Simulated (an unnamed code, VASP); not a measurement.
# GaP in VASP and in the unnamed code

INCAR

```
ALGO = Normal
EDIFF = 1E-6
ENCUT = 520
GGA = PE
ISIF = 2
ISMEAR = 0
LASPH = T
LCHARG = F
LREAL = F
LWAVE = F
NBANDS = 26
NELM = 100
PREC = Accurate
SIGMA = 0.05
```

File KPOINTS:

```
k-points
0
Gamma
  9 9 9
```

POSCAR

```
GaP
1.0
    1.9915905549      1.1498453430      6.4308101003
   -1.9915905549      1.1498453430      6.4308101003
    0.0000000000     -2.2996906859      6.4308101003
Ga P
2 2
Direct
    0.4353720000      0.4353720000      0.4353720000
    0.5646280000      0.5646280000      0.5646280000
    0.0573890000      0.0573890000      0.0573890000
    0.9426110000      0.9426110000      0.9426110000
```

Input for the unnamed code:

```yaml
crystal:
  lattice:
    - [1.9915905549, 1.149845343, 6.4308101003]
    - [-1.9915905549, 1.149845343, 6.4308101003]
    - [0.0, -2.2996906859, 6.4308101003]
  atoms:
    - { symbol: Ga, position: [0.435372, 0.435372, 0.435372] }
    - { symbol: Ga, position: [0.564628, 0.564628, 0.564628] }
    - { symbol: P, position: [0.057389, 0.057389, 0.057389] }
    - { symbol: P, position: [0.942611, 0.942611, 0.942611] }
basis:
  ecutwfc: 420
kpoints:
  mp_grid: { grid: [9, 9, 9] }
hamiltonian:
  xc: pbe
scf:
  occupations: { method: gaussian, width: 0.05 }
output:
  forces: true
  stress: true
  eigenvalues: true
```

Change from the starting cell: strain +0.0250 x Voigt [1, 1, 0, 0, 0, 0], atoms carried along.

Alike in both runs: task single point; functional PBE; k mesh 9 × 9 × 9; occupations gaussian, width 0.05 eV; no spin polarisation.

|  | VASP | unnamed code |
| --- | --- | --- |
| version | VASP 6.6.1 | unnamed code |
| potentials or method | VASP PAW PBE potentials, release 64 (Ga_d, P) | scalar-relativistic, plane waves, PAW |
| plane-wave cutoff (eV) | 520 | 420 |
| valence electrons in the cell | 36 | 36 |

The unnamed code gave:

```
gap on the k mesh at the Fermi level (eV)                     : 0.79
least direct gap on the mesh (eV)                             : 0.83
pressure (GPa)                                                : -2.8
traceless stress, the component that is largest in VASP (GPa) : 2.44
rms of the force components (eV/Å)                            : 0.100
```

**Question.** Estimate VASP's values.

**Answer.** gap on the k mesh at the Fermi level (eV): 0.78; least direct gap on the mesh (eV): 0.83; pressure (GPa): -2.8; traceless stress, the component that is largest in VASP (GPa): 2.36; rms of the force components (eV/Å): 0.085.

Atom by atom the forces differ by 0.017 eV/Å (rms over components). With one functional, cell and mesh, what is left measures potentials, basis and numerics.
